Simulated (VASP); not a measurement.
BeTe: single point with LDA

The system is BeTe.

```
Be Te
1.0
     0.00000    2.77743    2.77743
     2.77743    0.00000    2.77743
     2.77743    2.77743    0.00000
Be Te
1 1
Cartesian
  0.0000 0.0000 0.0000
  1.3887 1.3887 1.3887
```

| Quantity | Value |
| --- | --- |
| Program | VASP 6.6.1 |
| Task | single point |
| Functional | LDA |
| Potentials or basis | VASP PAW LDA potentials, release 64 (Be, Te) |
| Cutoff | 600 eV |
| k mesh | 8 × 8 × 8 |
| Occupations | gaussian, width 0.02 eV |
| Spin | no spin polarisation |

| Quantity | Value |
| --- | --- |
| Pressure | 0.3 GPa |
| Band gap on the k mesh | 1.77 eV (least direct gap 3.55 eV) |

Levels at points of the mesh, in eV from the valence-band top:
```tsv
k point	band 2	band 3	band 4	band 5	band 6	band 7
(0.00, 0.00, 0.00)	0.00	0.00	0.00	3.55	3.55	3.55
(0.50, 0.00, 0.00)	-5.80	-1.20	-1.20	3.17	4.54	4.54
(0.50, 0.50, 0.00)	-5.30	-2.80	-2.80	1.77	2.59	9.86
```

Run time: 12 s on 1 thread of Intel Xeon 8259CL (shared host), peak memory 0.16 GiB.

Caveat: spin-orbit coupling is left out, which moves the levels of the heavy elements. A k mesh can miss the band edges.
